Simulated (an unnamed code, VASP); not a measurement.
# SnTeO4: VASP beside the unnamed code

```
Sn Te O
1.0
    -2.54302    2.54302    2.86876
     2.54302   -2.54302    2.86876
     2.54302    2.54302   -2.86876
Sn Te O
1 1 4
Direct
  0.00000 0.00000 0.00000
  0.50000 0.50000 0.00000
  0.95317 0.45317 0.90633
  0.54683 0.04683 0.09367
  0.04683 0.95317 0.50000
  0.45317 0.54683 0.50000
```

Change from the starting cell: species swapped into the Zr4FeCo type (I422, No. 97).

Alike in both runs: functional PBE; k mesh 4 × 4 × 4; occupations gaussian, width 0.1 eV; no spin polarisation.

The unnamed code relaxed the structure, and its values are those at the end. VASP's run is a single point on that final structure, the one shown.

|  | VASP | unnamed code |
| --- | --- | --- |
| version | VASP 6.6.1 | unnamed code |
| potentials or method | VASP PAW PBE potentials, release 64 (Sn_d, Te, O) | scalar-relativistic, plane waves, PAW |
| plane-wave cutoff (eV) | 520 | 420 |
| valence electrons in the cell | 44 | 54 |

|  | VASP | unnamed code | unnamed code less VASP |
| --- | --- | --- | --- |
| gap on the k mesh at the Fermi level (eV) | none | none | - |
| pressure (GPa) | -0.6 | -0.3 | +0.33 |
| rms of the force components (eV/Å) | 0.005 | 0.008 | +0.0031 |

A gap of «none» marks a metal or a gap that the smearing closes. VASP's potentials hold 44 valence electrons a cell and the unnamed code's 54, so a difference there can come from the potentials and not from the codes.

The k mesh is coarse, so the values compare programs but aren't converged. Neither program's run includes spin-orbit coupling.

How long it took:

- unnamed code: 20 s of wall time on 1 thread of an Intel Xeon 6975P-C (Granite Rapids), started by `dft run input.yaml --threads 1 --pin off --max-ram 2560MiB --backend cpu --events-out ev --progress --plain --runs-dir out`.

Each run was timed once on a host shared with other jobs, which can slow it. The unnamed code's time covers its whole relaxation, of 8 steps. The unnamed code was a development build. These times show the scale of the cost.
